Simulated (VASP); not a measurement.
# Se (Fd-3m) in VASP: a series of runs

Se is run at these levels: r2SCAN; tasks: single point, relaxation of cell and atoms.

All numbers are computed with VASP 6.6.1; they aren't measurements. Logs are shortened: lines on timing, memory, paths and dates and some standing lists are left out, and cuts for length are marked.

## (1) The cell of the first run

It takes space group Fd-3m (No. 227, cubic). The conventional cell has a = 6.532 Å, b = 6.532 Å, c = 6.532 Å, α = 90.00°, β = 90.00°, γ = 90.00°. Se (site symmetry -43m) has 4 Se at 2.83 Å within 3.7 Å.

This isn't the form of Se at room conditions, which is trigonal, of chains.

## (2) Single point, r2SCAN (34.84 Å³/atom)

Contents of POSCAR:

```
Se
1.0
    0.0000000000      3.2661343455      3.2661343455
    3.2661343455      0.0000000000      3.2661343455
    3.2661343455      3.2661343455      0.0000000000
Se
2
Direct
    0.1250000000      0.1250000000      0.1250000000
    0.8750000000      0.8750000000      0.8750000000
```

Contents of INCAR.step1:

```
SYSTEM = Se
PREC = Accurate ; ENCUT = 520
ISMEAR = -1 ; SIGMA = 0.1
LREAL = .False. ; LASPH = .True.
NELM = 60 ; NBANDS = 13
GGA = PE ; ALGO = Normal
EDIFF = 1E-4 ; LWAVE = .True.
LCHARG = .False.
```

Contents of INCAR.step2:

```
SYSTEM = Se
PREC = Accurate ; ENCUT = 520
EDIFF = 1E-6 ; ISMEAR = -1
SIGMA = 0.1 ; LREAL = .False.
LASPH = .True. ; NELM = 60
ALGO = Normal ; ISIF = 2
LWAVE = .False. ; LCHARG = .False.
METAGGA = R2SCAN ; LMIXTAU = .True.
NBANDS = 13 ; ISTART = 1
```

Contents of KPOINTS:

```
regular mesh
0
Gamma
  10 10 10
  0 0 0
```

Potentials or basis: VASP PAW PBE potentials, release 64 (Se).

Launch:

```
$ cat potpaw_PBE.64/Se/POTCAR > POTCAR
$ cp INCAR.step1 INCAR
$ mpirun -np 1 vasp_std > vasp.out
$ cp INCAR.step2 INCAR
$ mpirun -np 1 vasp_std > vasp.out
```

OUTCAR:

```text
SYSTEM = Se
   PREC = Accurate
   ENCUT = 520
   EDIFF = 1E-6
   ISMEAR = -1
   LREAL = .False.
   LASPH = .True.
   NELM = 60
   ISIF = 2
   METAGGA = R2SCAN
   ISTART = 1

 ion  position               nearest neighbor table
   1  0.125  0.125  0.125-
   2  0.875  0.875  0.875-

  LATTYP: Found a face centered cubic cell.
 ALAT       =     6.5322686910

  Lattice vectors:

 A1 = (   0.0000000000,   3.2661343455,   3.2661343455)
 A2 = (   3.2661343455,   0.0000000000,   3.2661343455)
 A3 = (   3.2661343455,   3.2661343455,   0.0000000000)

Analysis of symmetry for initial positions (statically):
=====================================================================
 Subroutine PRICEL returns:
 Original cell was already a primitive cell.

 Routine SETGRP: Setting up the symmetry group for a
 face centered cubic supercell.

 Subroutine GETGRP returns: Found 48 space group operations
 (whereof 12 operations were pure point group operations)
 out of a pool of 48 trial point group operations.

The static configuration has the point symmetry D_3d.
 The point group associated with its full space group is O_h .

Analysis of symmetry for dynamics (positions and initial velocities):
=====================================================================
 Subroutine PRICEL returns:
 Original cell was already a primitive cell.

 Routine SETGRP: Setting up the symmetry group for a
 face centered cubic supercell.

 Subroutine GETGRP returns: Found 48 space group operations
 (whereof 12 operations were pure point group operations)
 out of a pool of 48 trial point group operations.

The dynamic configuration has the point symmetry D_3d.
 The point group associated with its full space group is O_h .

 Subroutine INISYM returns: Found 48 space group operations
 (whereof 12 operations are pure point group operations),
 and found     1 'primitive' translations

----------------------------------------------------------------------------------------

                                     Primitive cell

  volume of cell :      69.6838

  direct lattice vectors                    reciprocal lattice vectors
     0.000000000  3.266134345  3.266134345    -0.153086171  0.153086171  0.153086171
     3.266134345  0.000000000  3.266134345     0.153086171 -0.153086171  0.153086171
     3.266134345  3.266134345  0.000000000     0.153086171  0.153086171 -0.153086171

  length of vectors
     4.619011488  4.619011488  4.619011488     0.265153026  0.265153026  0.265153026

  position of ions in fractional coordinates (direct lattice)
     0.125000000  0.125000000  0.125000000
     0.875000000  0.875000000  0.875000000

  ion indices of the primitive-cell ions
   primitive index   ion index
                 1           1
                 2           2

----------------------------------------------------------------------------------------

 KPOINTS: regular mesh

Automatic generation of k-mesh.
 Grid dimensions read from file:
 generate k-points for:   10   10   10

 Generating k-lattice:

  Cartesian coordinates                     Fractional coordinates (reciprocal lattice)
    -0.015308617  0.015308617  0.015308617     0.100000000  0.000000000  0.000000000
     0.015308617 -0.015308617  0.015308617     0.000000000  0.100000000  0.000000000
     0.015308617  0.015308617 -0.015308617     0.000000000  0.000000000  0.100000000

  Length of vectors
     0.026515303  0.026515303  0.026515303

  Shift w.r.t. Gamma in fractional coordinates (k-lattice)
     0.000000000  0.000000000  0.000000000

 Subroutine IBZKPT returns following result:
 ===========================================

 Found     47 irreducible k-points:

 Following reciprocal coordinates:
            Coordinates               Weight
  0.000000  0.000000  0.000000      1.000000
  0.100000  0.000000  0.000000      8.000000
  0.200000  0.000000  0.000000      8.000000
  0.300000  0.000000  0.000000      8.000000
  0.400000  0.000000  0.000000      8.000000
  0.500000  0.000000  0.000000      4.000000
[... 16 lines left out ...]
  0.300000  0.300000  0.000000      6.000000
  0.400000  0.300000  0.000000     24.000000
 [... further k-points ...]
   k-points           NKPTS =     47   k-points in BZ     NKDIM =     47   number of bands    NBANDS=     13
   number of dos      NEDOS =    301   number of ions     NIONS =      2
   total plane-waves  NPLWV =  46656
   dimension x,y,z NGX =    36 NGY =   36 NGZ =   36
   dimension x,y,z NGXF=    72 NGYF=   72 NGZF=   72
   ions per type =               2
   NGX,Y,Z   is equivalent  to a cutoff of  12.96, 12.96, 12.96 a.u.
   NGXF,Y,Z  is equivalent  to a cutoff of  25.91, 25.91, 25.91 a.u.
 SYSTEM =  Se
   PREC   = accura    normal or accurate (medium, high low for compatibility)
   ISTART =      1    job   : 0-new  1-cont  2-samecut
   ICHARG =      0    charge: 1-file 2-atom 10-const
   ISPIN  =      1    spin polarized calculation?
   LNONCOLLINEAR =      F non collinear calculations
   LSORBIT =      F    spin-orbit coupling
   LASPH  =      T    aspherical Exc in radial PAW
   ENCUT  =  520.0 eV  38.22 Ry    6.18 a.u.   8.59  8.59  8.59*2*pi/ulx,y,z
   NELM   =     60;   NELMIN=  2; NELMDL=  0     # of ELM steps
   EDIFF  = 0.1E-05   stopping-criterion for ELM
   LREAL  =      F    real-space projection
   EDIFFG = 0.1E-04   stopping-criterion for IOM
   NSW    =      0    number of steps for IOM
   IBRION =     -1    ionic relax: 0-MD 1-quasi-New 2-CG
   NFREE  =      0    steps in history (QN), initial steepest desc. (CG)
   ISIF   =      2    stress and relaxation
   ISYM   =      2    0-nonsym 1-usesym 2-fastsym
   POTIM  = 0.5000    time-step for ionic-motion
   TEBEG  =    0.0;   TEEND  =   0.0 temperature during run
   PSTRESS=    0.0 pullay stress
   NELECT =      12.0000    total number of electrons
   NUPDOWN=      -1.0000    fix difference up-down
   EMIN   =  10.00;   EMAX   =-10.00  energy-range for DOS
   EFERMI =   0.00;   METHOD = LEGACY
   ISMEAR =    -1;   SIGMA  =   0.10  broadening in eV -4-tet -1-fermi 0-gaus
   EFERMI_NEDOS =   21; number of points for ismear=-14 and -15
   IALGO  =     38    algorithm
   IMIX   =      4    mixing-type and parameters
     AMIX     =   0.40;   BMIX     =  1.00
     AMIX_MAG =   1.60;   BMIX_MAG =  1.00
  volume/ion in A,a.u.               =      34.84       235.12
  Fermi-wavevector in a.u.,A,eV,Ry     =   0.910803  1.721168 11.286882  0.829562
  Thomas-Fermi vector in A             =   2.035008
   LORBIT       =      0    0 simple, 1 ext, 2 COOP (PROOUT), +10 PAW based schemes
   METAGGA = R2SCAN    functional components
   LHFCALC =     F    Hartree Fock is set to
   AEXX    =    0.0000 exact exchange contribution
   IVDW    =     0    specifies the selected vdW correction
   LEPSILON=     F    determine dielectric tensor
   LRPA    =     F    only Hartree local field effects (RPA)
 non-spin polarized calculation
  energy-cutoff  :      520.00
  volume of cell :       69.68
 maximum number of plane-waves:      1895
 NGX is ok and might be reduce to    36

 number of electron      12.0000002 magnetization

 Free energy of the ion-electron system (eV)
  ---------------------------------------------------
  ext. energy  EPLUGINS =         0.00000000
  ---------------------------------------------------
  free energy    TOTEN  =       -27.21334015 eV

  energy without entropy =      -27.15681669  energy(sigma->0) =      -27.18507842

 E-fermi :   0.9971     XC(G=0):  -8.2294

 val. band max:        0.9961827186   @ k =  -0.3000   0.2000   0.0000
 cond. band min:       0.9984856255   @ k =   0.2000   0.1000   0.0000
 fundamental gap:      0.0023029069
 Fermi energy:         0.9971116792

 k-point     1 :       0.0000    0.0000    0.0000
  band No.  band energies     occupation
      1     -14.3152      2.00000
      2      -9.8249      2.00000
      3      -2.2493      2.00000
      4      -2.2493      2.00000
      5      -2.2493      2.00000
      6       0.3482      1.99697
      7       0.3482      1.99697
      8       0.3482      1.99697
      9       5.7556      0.00000
     10       9.3115      0.00000
     11       9.3115      0.00000
     12      11.0258      0.00000
     13      11.0258      0.00000

 k-point     2 :       0.1000    0.0000    0.0000
  band No.  band energies     occupation
      1     -14.2554      2.00000
      2      -9.9579      2.00000
      3      -2.3311      2.00000
      4      -2.3311      2.00000
      5      -2.2939      2.00000
      6       0.4582      1.99091
      7       0.4693      1.98985
      8       0.4693      1.98985
      9       6.0467      0.00000
     10       9.0284      0.00000
     11       9.0284      0.00000
     12      10.7123      0.00000
     13      11.6169      0.00000

 k-point     3 :       0.2000    0.0000    0.0000
  band No.  band energies     occupation
      1     -14.0838      2.00000
      2     -10.3121      2.00000
      3      -2.5172      2.00000
      4      -2.5172      2.00000
      5      -2.4404      2.00000
      6       0.7534      1.83925
      7       0.7534      1.83925
      8       0.8363      1.66633
      9       6.7342      0.00000
     10       8.7212      0.00000
     11       8.7212      0.00000
     12      10.2756      0.00000
     13      12.7965      0.00000
[... 305 lines left out ...]
 k-point    23 :       0.3000    0.3000    0.0000
  band No.  band energies     occupation
      1     -13.6145      2.00000
      2     -11.1091      2.00000
      3      -3.2422      2.00000
      4      -3.2422      2.00000
      5      -1.2594      2.00000
      6      -0.4451      2.00000
      7       2.0570      0.00005
      8       2.0570      0.00005
      9       6.8445      0.00000
     10       8.1874      0.00000
     11      10.5473      0.00000
     12      12.5619      0.00000
     13      12.5795      0.00000

 k-point    24 :       0.4000    0.3000    0.0000
  band No.  band energies     occupation
      1     -13.3523      2.00000
      2     -11.4840      2.00000
      3      -3.4765      2.00000
      4      -3.3613      2.00000
      5      -1.1128      2.00000
      6      -0.3839      2.00000
      7       2.3273      0.00000
      8       2.3709      0.00000
      9       6.9131      0.00000
     10       8.2677      0.00000
     11      10.7929      0.00000
     12      11.9157      0.00000
     13      11.9381      0.00000

 [... further k-points ...]

------------------------ aborting loop because EDIFF is reached ----------------------------------------

  FORCE on cell =-STRESS in cart. coord.  units (eV):
  Direction    XX          YY          ZZ          XY          YZ          ZX
  --------------------------------------------------------------------------------------
  -------------------------------------------------------------------------------------
  Total       -1.6611748     -1.6611748     -1.6611748      0.0000000     -0.0000000      0.0000000
  in kB      -38.1938810    -38.1938810    -38.1938810      0.0000000     -0.0000000      0.0000000
  external PRESSURE =     -38.1938810 kB  Pullay stress =       0.0000000 kB

 VOLUME and BASIS-vectors are now :
 -----------------------------------------------------------------------------
  energy-cutoff  :      520.00
  volume of cell :       69.68
      direct lattice vectors                 reciprocal lattice vectors
     0.000000000  3.266134345  3.266134345    -0.153086171  0.153086171  0.153086171
     3.266134345  0.000000000  3.266134345     0.153086171 -0.153086171  0.153086171
     3.266134345  3.266134345  0.000000000     0.153086171  0.153086171 -0.153086171

 POSITION                                       TOTAL-FORCE (eV/Angst)
 -----------------------------------------------------------------------------------
      0.81653      0.81653      0.81653        -0.000000     -0.000000     -0.000000
      5.71574      5.71574      5.71574         0.000000      0.000000      0.000000
 -----------------------------------------------------------------------------------
    total drift:                               -0.000000      0.000000      0.000000

  FREE ENERGIE OF THE ION-ELECTRON SYSTEM (eV)
  ---------------------------------------------------
  free  energy   TOTEN  =       -27.2133401537 eV

  energy  without entropy=      -27.1568166898  energy(sigma->0) =      -27.18507842
```

Wall time 49 s (1 thread of Intel Xeon 6975P-C (Granite Rapids), shared host); peak memory 0.22 GiB.

What came out:

```yaml
Free_energy: -27.2133 eV
Pressure: -3.8 GPa
Band_gap_on_the_k_mesh: zero (bands 6 and 7 overlap by 0.99 eV)
```

Levels at points of the mesh, in eV from the Fermi level:
```tsv
k point	band 4	band 5	band 6	band 7	band 8	band 9
(0.00, 0.00, 0.00)	-3.25	-3.25	-0.65	-0.65	-0.65	4.76
(0.50, 0.00, 0.00)	-3.89	-3.87	0.34	0.34	1.38	7.14
(0.50, 0.50, 0.00)	-4.58	-1.80	-1.80	1.91	1.91	6.53
```

Caveat: the cell stands under tension; the PAW data sets were made with another functional, which shifts forces and pressure a little.

(Part 1 of 2 ends here.)

The gap in the log of VASP goes by the Fermi energy; the results here count the filled bands.